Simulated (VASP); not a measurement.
Crystal: MnO2.

```
Mn O
1.0
     2.93317    0.00000    0.00000
    -1.46659    2.54020    0.00000
     0.00000    0.00000    4.90436
Mn O
1 2
Direct
  0.00000 0.00000 0.00000
  0.33333 0.66667 0.19479
  0.66667 0.33333 0.80521
```

* Program: VASP 6.6.1
* Task: relaxation of shape and atoms at fixed volume
* Functional: PBE
* Potentials or basis: VASP PAW PBE potentials, release 64 (Mn_sv, O)
* Cutoff: 700 eV
* k mesh: 10 × 10 × 6
* Occupations: gaussian, width 0.05 eV
* Spin: collinear spin
* Starting moments: [3.14, -0.15, -0.15] μB
* Hubbard terms: Mn d U = 3.9 eV

At the start: pressure -3.5 GPa; volume 12.18 Å³/atom.

How do energy, volume and symmetry change on relaxing?

Over 5 steps the energy falls by 3.6 meV/atom; space group P-3m1 (No. 164, to 0.1 Å) before and after; moment 3.00 μB per cell.

The path:
```
step  energy change (eV)  largest force (eV/Å)  pressure (GPa)  volume (Å³)
   1              0.0000                0.2387           -3.48        36.54
   2             -0.0071                0.0798           -1.83        36.54
   3             -0.0095                0.0879           -0.12        36.54
   4             -0.0107                0.0102           -0.01        36.54
   5             -0.0107                0.0012            0.01        36.54
```

Final structure:
```yaml
crystal:
  lattice:
    - [2.90530, 0.00000, 0.00000]
    - [-1.45265, 2.51607, 0.00000]
    - [0.00000, 0.00000, 4.99890]
  atoms:
    - { symbol: Mn, position: [0.00000, 0.00000, 0.00000] }
    - { symbol: O, position: [0.33333, 0.66667, 0.19064] }
    - { symbol: O, position: [0.66667, 0.33333, 0.80936] }
```

Caveat: a cell with one magnetic atom can't hold antiferromagnetic order, which such compounds often take.

The PBE+U cell relaxation behind this (3 atoms in its input) took 5.6 min of wall time on one MPI rank of AMD EPYC 9R45 (Zen 5). Launch command: `mpirun -np 1 vasp_std > vasp.out`. The host was shared with other jobs, which can slow a run.
